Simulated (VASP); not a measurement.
# Pb (I4/mmm) in VASP: notebook, part 2 of 2

VASP 6.6.1.

### Step 3. Single point, PBEsol

INCAR reads:

```
  PREC = Accurate
  ENCUT = 520
  EDIFF = 1E-6
  ISMEAR = 0
  SIGMA = 0.15
  LREAL = False
  LASPH = True
  NELM = 100
  ALGO = Fast
  ISIF = 2
  LWAVE = False
  LCHARG = False
  GGA = PS
  NBANDS = 13
```

KPOINTS reads:

```
Automatic mesh
0
Gamma
  18 18 18
```

POSCAR reads:

```
Pb
1.0
   -2.0898616559      2.0898616559      1.7763824075
    2.0898616559     -2.0898616559      1.7763824075
    2.0898616559      2.0898616559     -1.7763824075
Pb
1
Direct
    0.0000000000      0.0000000000      0.0000000000
```

Potentials or basis: VASP PAW PBE potentials, release 64 (Pb_d).

On the command line:

```
> cat potpaw_PBE.64/Pb_d/POTCAR > POTCAR
> mpirun -np 1 vasp_std > vasp.out
```

OUTCAR:

```text
PREC = Accurate
   ENCUT = 520
   EDIFF = 1E-6
   ISMEAR = 0
   LREAL = False
   LASPH = True
   NELM = 100
   ISIF = 2
   GGA = PS

 ion  position               nearest neighbor table
   1  0.000  0.000  0.000-

  LATTYP: Found a body centered tetragonal cell.
 ALAT       =     4.1797233118
 C/A-ratio  =     0.8500000000

  Lattice vectors:

 A1 = (  -2.0898616559,   2.0898616559,   1.7763824075)
 A2 = (   2.0898616559,  -2.0898616559,   1.7763824075)
 A3 = (   2.0898616559,   2.0898616559,  -1.7763824075)

Analysis of symmetry for initial positions (statically):
=====================================================================
 Subroutine PRICEL returns:
 Original cell was already a primitive cell.

 Routine SETGRP: Setting up the symmetry group for a
 body centered tetragonal supercell.

 Subroutine GETGRP returns: Found 16 space group operations
 (whereof 16 operations were pure point group operations)
 out of a pool of 16 trial point group operations.

The static configuration has the point symmetry D_4h.

Analysis of symmetry for dynamics (positions and initial velocities):
=====================================================================
[... 171 lines left out ...]
      5      -9.9202      2.00000
      6      -4.7896      2.00000
      7      13.4655      0.00000
      8      13.4655      0.00000
      9      15.2670      0.00000
     10      17.3465      0.00000
     11      18.0685      0.00000
     12      18.0685      0.00000
     13      18.1825      0.00000
[... 354 lines left out ...]
  band No.  band energies     occupation
      1     -10.2150      2.00000
      2     -10.1249      2.00000
      3     -10.0527      2.00000
      4     -10.0181      2.00000
      5      -9.9478      2.00000
      6      -3.9788      2.00000
      7       9.8651      0.00000
      8      11.5411      0.00000
      9      12.7212      0.00000
     10      15.8556      0.00000
     11      17.1758      0.00000
     12      19.2713      0.00000
     13      20.0323      0.00000

 [... further k-points ...]

------------------------ aborting loop because EDIFF is reached ----------------------------------------

  FORCE on cell =-STRESS in cart. coord.  units (eV):
  Direction    XX          YY          ZZ          XY          YZ          ZX
  --------------------------------------------------------------------------------------
  -------------------------------------------------------------------------------------
  Total       -0.2681167     -0.2681167     -0.3175165      0.0000000      0.0000000      0.0000000
  in kB      -13.8421277    -13.8421277    -16.3925084      0.0000000      0.0000000      0.0000000
  external PRESSURE =     -14.6922546 kB  Pullay stress =       0.0000000 kB

 VOLUME and BASIS-vectors are now :
 -----------------------------------------------------------------------------
  energy-cutoff  :      520.00
  volume of cell :       31.03
      direct lattice vectors                 reciprocal lattice vectors
    -2.089861656  2.089861656  1.776382408     0.000000000  0.239250287  0.281470925
     2.089861656 -2.089861656  1.776382408     0.239250287  0.000000000  0.281470925
     2.089861656  2.089861656 -1.776382408     0.239250287  0.239250287  0.000000000

 POSITION                                       TOTAL-FORCE (eV/Angst)
 -----------------------------------------------------------------------------------
      0.00000      0.00000      0.00000         0.000000      0.000000      0.000000
 -----------------------------------------------------------------------------------
    total drift:                               -0.000000     -0.000000     -0.000000

  FREE ENERGIE OF THE ION-ELECTRON SYSTEM (eV)
  ---------------------------------------------------
  free  energy   TOTEN  =        -3.9725771607 eV

  energy  without entropy=       -3.9669755350  energy(sigma->0) =       -3.96977635
```

OSZICAR:

```text
N       E                     dE             d eps       ncg     rms          rms(c)
DAV:   1     0.107671597336E+03    0.10767E+03   -0.71048E+03 12645   0.125E+03
DAV:   2     0.121215681045E+01   -0.10646E+03   -0.10318E+03 13185   0.311E+02
DAV:   3    -0.386588376714E+01   -0.50780E+01   -0.50604E+01 15517   0.733E+01
DAV:   4    -0.398416455372E+01   -0.11828E+00   -0.11825E+00 15151   0.119E+01
DAV:   5    -0.398933848472E+01   -0.51739E-02   -0.51738E-02 17217   0.231E+00    0.575E-01
RMM:   6    -0.397575807283E+01    0.13580E-01   -0.15253E-02 14921   0.179E+00    0.280E-01
RMM:   7    -0.397257764480E+01    0.31804E-02   -0.91175E-03 14827   0.107E+00    0.930E-02
RMM:   8    -0.397251443804E+01    0.63207E-04   -0.16740E-03 17643   0.627E-01    0.145E-02
RMM:   9    -0.397256823232E+01   -0.53794E-04   -0.55158E-04 18831   0.232E-01    0.154E-02
RMM:  10    -0.397257312734E+01   -0.48950E-05   -0.16257E-04 15977   0.226E-01    0.848E-03
RMM:  11    -0.397257572901E+01   -0.26017E-05   -0.71868E-05 18896   0.938E-02    0.257E-03
RMM:  12    -0.397257711880E+01   -0.13898E-05   -0.15508E-05 14588   0.430E-02    0.222E-03
RMM:  13    -0.397257716072E+01   -0.41922E-07   -0.29573E-06  9054   0.213E-02
   1 F= -.39725772E+01 E0= -.39697763E+01  d E =-.560163E-02
```

stdout:

```text
POSCAR found type information on POSCAR Pb
 POSCAR found :  1 types and       1 ions
 scaLAPACK will be used
 -----------------------------------------------------------------------------
|                                                                             |
|                                                                             |
|     You enforced a specific xc type in the INCAR file but a different       |
|     I HOPE YOU KNOW WHAT YOU ARE DOING!                                     |
|                                                                             |
 -----------------------------------------------------------------------------

 LDA part: xc-table for (Slater+PW92), standard interpolation
 POSCAR, INCAR and KPOINTS ok, starting setup
 FFT: planning ... GRIDC
 FFT: planning ... GRID_SOFT
 FFT: planning ... GRID
 WAVECAR not read
 entering main loop
WARNING in EDDRMM: call to ZHEGV failed, returncode =   8  4     13
WARNING in EDDRMM: call to ZHEGV failed, returncode =   8  4     12
WARNING in EDDRMM: call to ZHEGV failed, returncode =   6  3     12
WARNING in EDDRMM: call to ZHEGV failed, returncode =   6  3     12
WARNING in EDDRMM: call to ZHEGV failed, returncode =   8  4     11
WARNING in EDDRMM: call to ZHEGV failed, returncode =   6  3     12
WARNING in EDDRMM: call to ZHEGV failed, returncode =   8  4     12
```

Run time: 80 s. Hardware: 1 thread of Intel Xeon 6975P-C (Granite Rapids), shared host; peak memory 0.3 GiB.

What came out:

* Free energy: -3.9726 eV
* Pressure: -1.5 GPa
* Band gap on the k mesh: zero (bands 7 and 8 overlap by 8.42 eV)

Levels at points of the mesh, in eV from the Fermi level:
```tsv
k point	band 5	band 6	band 7	band 8	band 9	band 10
(0.00, 0.00, 0.00)	-16.73	-11.60	6.65	6.65	8.45	10.53
(0.50, 0.00, 0.00)	-16.64	-7.49	-3.78	2.97	4.26	6.85
(0.50, 0.50, 0.00)	-16.65	-8.40	-4.17	4.97	6.88	9.30
(0.50, 0.50, 0.50)	-16.64	-5.62	-1.18	-1.18	1.82	3.86
```

Caveat: the PAW data sets were made with another functional, which shifts forces and pressure a little; spin-orbit coupling is left out, which moves the levels of the heavy elements.

### Step 4. Single point, PBEsol

INCAR reads:

```
PREC     = Accurate       # precision mode
ENCUT    = 520            # plane-wave cutoff, eV
EDIFF    = 1E-6           # SCF threshold, eV
ISMEAR   = 0              # smearing method
SIGMA    = 0.15           # smearing width, eV
LREAL    = F              # projectors in reciprocal space
LASPH    = T              # aspherical terms in the spheres
NELM     = 60             # most SCF steps
ALGO     = Fast           # electronic algorithm
ISIF     = 2              # what is computed and relaxed
LWAVE    = F              # write WAVECAR
LCHARG   = F              # write CHGCAR
GGA      = PS             # functional
NBANDS   = 13             # bands
```

KPOINTS is that of step 3.

POSCAR reads:

```
Pb
1.0
   -1.8629309772      1.8629309772      2.2355171726
    1.8629309772     -1.8629309772      2.2355171726
    1.8629309772      1.8629309772     -2.2355171726
Pb
1
Direct
    0.0000000000      0.0000000000      0.0000000000
```

On the command line:

```
> cat potpaw_PBE.64/Pb_d/POTCAR > POTCAR
> mpirun -np 1 vasp_std > vasp.out
```

Run time: 82 s. Hardware: 1 thread of Intel Xeon 6975P-C (Granite Rapids), shared host; peak memory 0.3 GiB.

It converged, with:

| Item | Value |
| --- | --- |
| Free energy | -3.9831 eV |
| Pressure | -1.5 GPa |
| Band gap on the k mesh | zero (bands 7 and 8 overlap by 8.92 eV) |

Stress tensor (GPa, compression positive):
```
-1.88  0.00  0.00
 0.00 -1.88  0.00
 0.00  0.00 -0.59
```

Levels at points of the mesh, in eV from the Fermi level:
| k point | band 5 | band 6 | band 7 | band 8 | band 9 | band 10 |
| --- | --- | --- | --- | --- | --- | --- |
| (0.00, 0.00, 0.00) | -16.80 | -11.63 | 7.09 | 7.38 | 7.38 | 10.02 |
| (0.50, 0.00, 0.00) | -16.69 | -8.09 | -4.09 | 4.27 | 5.86 | 8.42 |
| (0.50, 0.50, 0.00) | -16.66 | -7.32 | -3.61 | 2.36 | 3.30 | 6.05 |
| (0.50, 0.50, 0.50) | -16.69 | -5.75 | -2.13 | 0.78 | 0.78 | 4.41 |

Caveat: the PAW data sets were made with another functional, which shifts forces and pressure a little; spin-orbit coupling is left out, which moves the levels of the heavy elements.

### Step 5. Single point, PBEsol

INCAR reads:

```
SYSTEM = Pb
  PREC = Accurate
  ENCUT = 520
  EDIFF = 1E-7
  ISMEAR = 0
  SIGMA = 0.15
  LREAL = .FALSE.
  LASPH = .TRUE.
  NELM = 60
  ALGO = Fast
  ISIF = 2
  LWAVE = .FALSE.
  LCHARG = .FALSE.
  GGA = PS
  NBANDS = 13
```

KPOINTS reads:

```
regular mesh
0
G
  18 18 18
  0 0 0
```

POSCAR reads:

```
Pb
1.0
   -2.1505967183      2.1505967183      1.6774654403
    2.1505967183     -2.1505967183      1.6774654403
    2.1505967183      2.1505967183     -1.6774654403
Pb
1
Direct
    0.0000000000      0.0000000000      0.0000000000
```

On the command line:

```
> cat potpaw_PBE.64/Pb_d/POTCAR > POTCAR
> mpirun -np 1 vasp_std > vasp.out
```

It took 94 s on 1 thread of Intel Xeon 6975P-C (Granite Rapids), shared host; peak memory 0.3 GiB.

The run converged. Its results:

| Quantity | Value |
| --- | --- |
| Free energy | -3.9630 eV |
| Pressure | -1.0 GPa |
| Band gap on the k mesh | zero (bands 7 and 8 overlap by 7.60 eV) |

Stress tensor (GPa, compression positive):
```
-1.70  0.00  0.00
 0.00 -1.70  0.00
 0.00  0.00  0.48
```

Levels at points of the mesh, in eV from the Fermi level:
```
           k point  band 5  band 6  band 7  band 8  band 9  band 10
(0.00, 0.00, 0.00)  -16.73  -11.64    5.93    5.93    9.30     9.60
(0.50, 0.00, 0.00)  -16.64   -7.20   -3.69    2.87    3.86     6.65
(0.50, 0.50, 0.00)  -16.65   -8.73   -4.27    6.09    7.60    10.44
(0.50, 0.50, 0.50)  -16.63   -6.08   -1.57   -1.57    3.21     3.54
```

Caveat: the PAW data sets were made with another functional, which shifts forces and pressure a little; spin-orbit coupling is left out, which moves the levels of the heavy elements.

### Step 6. Single point, PBEsol

INCAR reads:

```
PREC     = Accurate       # precision mode
ENCUT    = 520            # plane-wave cutoff, eV
EDIFF    = 1E-7           # SCF threshold, eV
ISMEAR   = 0              # smearing method
SIGMA    = 0.15           # smearing width, eV
LREAL    = F              # projectors in reciprocal space
LASPH    = T              # aspherical terms in the spheres
NELM     = 60             # most SCF steps
ALGO     = Fast           # electronic algorithm
ISIF     = 2              # what is computed and relaxed
LWAVE    = F              # write WAVECAR
LCHARG   = F              # write CHGCAR
GGA      = PS             # functional
NBANDS   = 13             # bands
```

KPOINTS reads:

```
regular mesh
0
Gamma
  18 18 18
```

POSCAR reads:

```
Pb
1.0
   -1.8138835221      1.8138835221      2.3580485787
    1.8138835221     -1.8138835221      2.3580485787
    1.8138835221      1.8138835221     -2.3580485787
Pb
1
Direct
    0.0000000000      0.0000000000      0.0000000000
```

Potentials or basis: VASP PAW PBE potentials, release 64 (Pb_d).

On the command line:

```
> cat potpaw_PBE.64/Pb_d/POTCAR > POTCAR
> mpirun -np 1 vasp_std > vasp.out
```

Wall time 90 s (1 thread of Intel Xeon 6975P-C (Granite Rapids), shared host); peak memory 0.3 GiB.

Results (log left out):

* Free energy: -3.9924 eV
* Pressure: -1.5 GPa
* Band gap on the k mesh: zero (bands 7 and 8 overlap by 8.81 eV)

Stress tensor (GPa, compression positive):
```
-1.69  0.00  0.00
 0.00 -1.69  0.00
 0.00  0.00 -1.08
```

Levels at points of the mesh, in eV from the Fermi level:
```tsv
k point	band 5	band 6	band 7	band 8	band 9	band 10
(0.00, 0.00, 0.00)	-16.81	-11.62	7.13	7.30	7.30	9.82
(0.50, 0.00, 0.00)	-16.70	-8.11	-4.10	4.81	5.89	8.92
(0.50, 0.50, 0.00)	-16.66	-7.05	-3.41	2.13	2.65	5.64
(0.50, 0.50, 0.50)	-16.68	-6.20	-2.70	1.36	1.36	4.76
```

Caveat: the PAW data sets were made with another functional, which shifts forces and pressure a little; spin-orbit coupling is left out, which moves the levels of the heavy elements.

### Step 7. Summary

```csv
cell,further INCAR settings,gap on the mesh (eV),pressure (GPa)
"a = 3.514 Å, angles 101.5, 101.5, 126.9°, 1 atom",ALGO = Fast; EDIFF = 1e-06; NBANDS = 13,none,0.4
"a = 3.448 Å, angles 105.4, 105.4, 118.0°, 1 atom",ALGO = Fast; EDIFF = 1e-06; NBANDS = 13,none,-1.5
"a = 3.455 Å, angles 114.7, 114.7, 99.4°, 1 atom",ALGO = Fast; EDIFF = 1e-06; NBANDS = 13,none,-1.5
"a = 3.473 Å, angles 103.5, 103.5, 122.2°, 1 atom",ALGO = Fast; EDIFF = 1e-07; NBANDS = 13,none,-1.0
"a = 3.484 Å, angles 117.3, 117.3, 94.8°, 1 atom",ALGO = Fast; EDIFF = 1e-07; NBANDS = 13,none,-1.5
```

Alike in all rows: task single point; level PBEsol; potentials or basis VASP PAW PBE potentials, release 64 (Pb_d); no spin polarisation; k mesh 18 × 18 × 18; cutoff (eV) 520; smearing gaussian 0.15 eV.

Caveats: the PAW data sets were made with another functional, which shifts forces and pressure a little; spin-orbit coupling is left out, which moves the levels of the heavy elements; the stress differs along the axes, from -2 to 5 GPa (at least some runs).

Absolute energies hang on the potentials; compare differences alone.
